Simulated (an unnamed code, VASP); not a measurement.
# Mg2PbN2: VASP beside the unnamed code

The input INCAR:

```
SYSTEM = Mg2PbN2
ALGO = Normal
EDIFF = 1E-6
ENCUT = 600
GGA = PE
GGA_COMPAT = .FALSE.
ISIF = 2
ISMEAR = -1
LASPH = .TRUE.
LCHARG = .FALSE.
LREAL = .FALSE.
LWAVE = .FALSE.
NBANDS = 22
NELM = 120
PREC = Accurate
SIGMA = 0.05
```

KPOINTS

```
k-points
0
G
  7 7 4
  0 0 0
```

The input POSCAR:

```
Mg2PbN2
1.0
    3.6268635271      0.0000000000      0.0000000000
   -1.8134317635      3.1409559505      0.0000000000
    0.0000000000      0.0000000000      6.6315509200
Pb Mg N
1 2 2
Direct
    0.0000000000      0.0000000000      0.5000000000
    0.3333333333      0.6666666667      0.8612240000
    0.6666666667      0.3333333333      0.1387760000
    0.3333333333      0.6666666667      0.2025450000
    0.6666666667      0.3333333333      0.7974550000
```

The input input.yaml:

```yaml
crystal:
  lattice:
    - [3.6268635271, 0.0, 0.0]
    - [-1.8134317635, 3.1409559505, 0.0]
    - [0.0, 0.0, 6.63155092]
  atoms:
    - { symbol: Pb, position: [0.0, 0.0, 0.5] }
    - { symbol: Mg, position: [0.3333333333, 0.6666666667, 0.861224] }
    - { symbol: Mg, position: [0.6666666667, 0.3333333333, 0.138776] }
    - { symbol: "N", position: [0.3333333333, 0.6666666667, 0.202545] }
    - { symbol: "N", position: [0.6666666667, 0.3333333333, 0.797455] }
hamiltonian:
  xc: pbe
  pseudopotentials: { kind: paw }
kpoints:
  mp_grid: { grid: [7, 7, 4] }
scf:
  occupations: { method: fermi_dirac, width: 0.05 }
output:
  forces: true
  stress: true
  eigenvalues: true
  write_density: true
  write_potential: true
  elf: true
  volumetric_format: npy
```

Alike in both runs: task single point; functional PBE; k mesh 7 × 7 × 4; occupations fermi-dirac, width 0.05 eV; no spin polarisation.

```csv
,VASP,unnamed code
version,VASP 6.6.1,unnamed code
potentials or method,"VASP PAW PBE potentials, release 64 (Pb_d, Mg, N)",unnamed-code PAW
plane-wave cutoff (eV),600,420
valence electrons in the cell,28,44
```

```csv
,VASP,unnamed code,unnamed code less VASP
pressure (GPa),-1.3,-1.1,+0.26
"traceless stress, the component that is largest in VASP (GPa)",-0.66,-0.66,-0.004
rms of the force components (eV/Å),0.014,0.010,-0.0044
```

Atom by atom the forces differ by 0.005 eV/Å (rms over components). VASP's potentials hold 28 valence electrons a cell and the unnamed code's 44, so a difference there can come from the potentials and not from the codes.

Spin-orbit coupling is off throughout. Noted on the unnamed code's run: odd divisions of the mesh miss points on the zone boundary, where band edges often lie, so the gap on the mesh can be too wide.

Time and hardware:

|  | VASP | unnamed code |
| --- | --- | --- |
| wall time | not given | 2 s |
| run on | 1 core | 2 threads |
| processor | Intel Xeon (Emerald Rapids) | Arm Neoverse V2 |
| launch command | `mpirun -np 1 vasp_std > vasp.out` | `dft run input.yaml --threads 2 --pin off --max-ram 5632MiB --backend cpu --events-out ev --progress --plain --runs-dir out` |

Each time is that of a single run on a host shared with other jobs, which can slow it. A time includes anything else that the run computed. The unnamed code was a development build.
